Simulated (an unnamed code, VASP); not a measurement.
# Two plane-wave programs on Re

```xyz
1
Lattice="2.5729 0.0000 0.0000 0.0000 2.5729 0.0000 0.0000 0.0000 2.5729" Properties=species:S:1:pos:R:3 pbc="T T T"
Re    0.0000    0.0000    0.0000
```

Alike in both runs: task single point; functional LDA; k mesh 14 × 14 × 14; occupations fermi-dirac, width 0.1 eV; no spin polarisation.

|  | VASP | unnamed code |
| --- | --- | --- |
| version | VASP 6.6.1 | unnamed code |
| potentials or method | VASP PAW LDA potentials, release 64 (Re), cutoff 520 eV | plane waves (420 eV) with PAW, scalar-relativistic |
| valence electrons in the cell | 7 | 15 |

```tsv
	VASP	unnamed code	unnamed code less VASP
pressure (GPa)	-11.1	-11.1	+0.07
```

LDA's correlation is that of Perdew and Zunger in VASP and of Perdew and Wang (1992) in the unnamed code. VASP's potentials hold 7 valence electrons a cell and the unnamed code's 15, so a difference there can come from the potentials and not from the codes.

Spin-orbit coupling is off throughout.

How long it took:

|  | VASP | unnamed code |
| --- | --- | --- |
| wall time | not given | 0.96 s |
| run on | 1 core | 2 threads |
| processor | Intel Xeon 8259CL | Arm Neoverse V1 |
| launch command | `mpirun -np 1 vasp_std > vasp.out` | not recorded |

Each run was timed once on a host shared with other jobs, which can slow it. A time includes anything else that the run computed. The unnamed code was a development build.
